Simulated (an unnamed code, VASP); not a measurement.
**Two plane-wave programs on Cd2SeO**

POSCAR

```
Cd2SeO
1.0
    3.9763628423      0.0000000000      0.0000000000
    0.0000000000      3.9763628423      0.0000000000
    0.0000000000      0.0000000000      5.3069377350
O Cd Se
1 2 1
Direct
    0.0000000000      0.0000000000      0.0000000000
    0.0000000000      0.5000000000      0.8125683708
    0.5000000000      0.0000000000      0.1874316292
    0.5000000000      0.5000000000      0.5000000000
```

INCAR.step1

```
  PREC = Accurate
  ENCUT = 520
  ISMEAR = -1
  SIGMA = 0.02
  LREAL = False
  LASPH = True
  NELM = 100
  NBANDS = 26
  GGA = PE
  ALGO = Normal
  EDIFF = 1E-4
  LWAVE = True
  LCHARG = False
```

The input INCAR.step2:

```
  PREC = Accurate
  ENCUT = 520
  EDIFF = 1E-6
  ISMEAR = -1
  SIGMA = 0.02
  LREAL = False
  LASPH = True
  NELM = 100
  ALGO = Normal
  ISIF = 2
  LWAVE = False
  LCHARG = False
  METAGGA = R2SCAN
  LMIXTAU = True
  NBANDS = 26
  ISTART = 1
```

KPOINTS

```
regular mesh
0
Gamma
  6 6 4
```

Input for the unnamed code:

```yaml
crystal:
  lattice:
    - [3.9763628423, 0.0, 0.0]
    - [0.0, 3.9763628423, 0.0]
    - [0.0, 0.0, 5.306937735]
  atoms:
    - { symbol: O, position: [0.0, 0.0, 0.0] }
    - { symbol: Cd, position: [0.0, 0.5, 0.8125683708] }
    - { symbol: Se, position: [0.5, 0.5, 0.5] }
    - { symbol: Cd, position: [0.5, 0.0, 0.1874316292] }
kpoints:
  mp_grid: { grid: [6, 6, 4] }
hamiltonian:
  xc: r2scan
scf:
  occupations: { method: fermi_dirac, width: 0.02 }
  n_extra_bands: 5
output:
  forces: true
  stress: true
  eigenvalues: true
```

Alike in both runs: task single point; functional r2SCAN; k mesh 6 × 6 × 4; occupations fermi-dirac, width 0.02 eV; no spin polarisation.

|  | VASP | unnamed code |
| --- | --- | --- |
| version | VASP 6.6.1 | unnamed code |
| potentials or method | VASP PAW PBE potentials, release 64 (O, Cd, Se) | plane waves, PAW |
| plane-wave cutoff (eV) | 520 | 500 |
| valence electrons in the cell | 36 | 62 |

VASP gave:

| Property | Result |
| --- | --- |
| pressure (GPa) | 3.2 |
| rms of the force components (eV/Å) | 0.008 |

What did the unnamed code give for the same quantities?

Pressure (GPa): 2.4; rms of the force components (eV/Å): 0.012.

VASP's potentials were made for PBE, not for r2SCAN. VASP's potentials hold 36 valence electrons a cell and the unnamed code's 62, so a difference there can come from the potentials and not from the codes.

Time and hardware:

|  | unnamed code | VASP |
| --- | --- | --- |
| wall time | 17 s | not given |
| run on | 2 threads | 1 core |
| processor | Arm Neoverse N1 | Intel Xeon 6975P-C (Granite Rapids) |
| launch command | `dft run input.yaml --threads 2 --pin off --max-ram 2764MiB --backend cpu --events-out ev --progress --plain --runs-dir out` | `mpirun -np 1 vasp_std > vasp.out` |

Each time is that of a single run on a shared host, so it is rough. A run may also have computed things that aren't shown. The unnamed code was a development build. These times show the scale of the cost.
